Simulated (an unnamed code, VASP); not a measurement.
# Mo in VASP and in the unnamed code

File INCAR:

```
ALGO = Normal
DIPOL = 0.5 0.5 0.500
EDIFF = 1E-6
ENCUT = 400
GGA = PS
GGA_COMPAT = F
IDIPOL = 3
ISIF = 2
ISMEAR = 1
LASPH = T
LCHARG = F
LDIPOL = T
LREAL = F
LWAVE = F
NBANDS = 36
NELM = 120
NELMDL = -8
PREC = Accurate
SIGMA = 0.1
```

File KPOINTS:

```
k-points
0
Gamma
  8 12 1
```

POSCAR

```
Mo
1.0
    4.4257183030      0.0000000000      0.0000000000
    0.0000000000      2.7101878970      0.0000000000
    0.0000000000      0.0000000000     19.8327844800
Mo
4
Direct
    0.0000000000      0.0000000000      0.4033725072
    0.5000000000      0.3333333333      0.4677908357
    0.0000000000      0.6666666667      0.5322091643
    0.5000000000      0.0000000000      0.5966274928
```

Input for the unnamed code:

```yaml
crystal:
  lattice:
    - [4.425718303, 0.0, 0.0]
    - [0.0, 2.710187897, 0.0]
    - [0.0, 0.0, 19.83278448]
  atoms:
    - { symbol: Mo, position: [0.0, 0.0, 0.4033725072] }
    - { symbol: Mo, position: [0.5, 0.3333333333, 0.4677908357] }
    - { symbol: Mo, position: [0.0, 0.6666666667, 0.5322091643] }
    - { symbol: Mo, position: [0.5, 0.0, 0.5966274928] }
kpoints:
  mp_grid: { grid: [8, 12, 1] }
scf:
  occupations: { method: cold, width: 0.1 }
hamiltonian:
  xc: pbesol
  pseudopotentials: { kind: paw }
output:
  forces: true
  stress: false
  populations: false
efield:
  axis: 3
  dipole_correction: true
```

Alike in both runs: task single point; functional PBEsol; k mesh 8 × 12 × 1; no spin polarisation.

|  | VASP | unnamed code |
| --- | --- | --- |
| version | VASP 6.6.1 | unnamed code |
| potentials or method | VASP PAW PBE potentials, release 64 (Mo_sv) | plane-wave PAW, scalar-relativistic |
| plane-wave cutoff (eV) | 400 | 420 |
| occupations | methfessel-paxton of order 1, width 0.1 eV | cold, width 0.1 eV |
| valence electrons in the cell | 56 | 56 |

|  | VASP | unnamed code | unnamed code less VASP |
| --- | --- | --- | --- |
| rms of the force components (eV/Å) | 0.799 | 0.808 | +0.0089 |

VASP's potentials were made for PBE, not for PBEsol. Atom by atom the forces differ by 0.014 eV/Å (rms over components).

How long it took:

|  | VASP | unnamed code |
| --- | --- | --- |
| wall time | not given | 1.5 s |
| run on | 1 core | 4 threads |
| processor | virtual AMD Turin | AMD EPYC 9R45 (Zen 5) |
| launch command | `mpirun -np 1 vasp_std > vasp.out` | `dft run input.yaml --threads 4 --pin off --max-ram 10240MiB --backend cpu --events-out ev --progress --plain --runs-dir out` |

Each run was timed once on a host shared with other jobs, which can slow it. A time includes anything else that the run computed. The unnamed code was a development build.
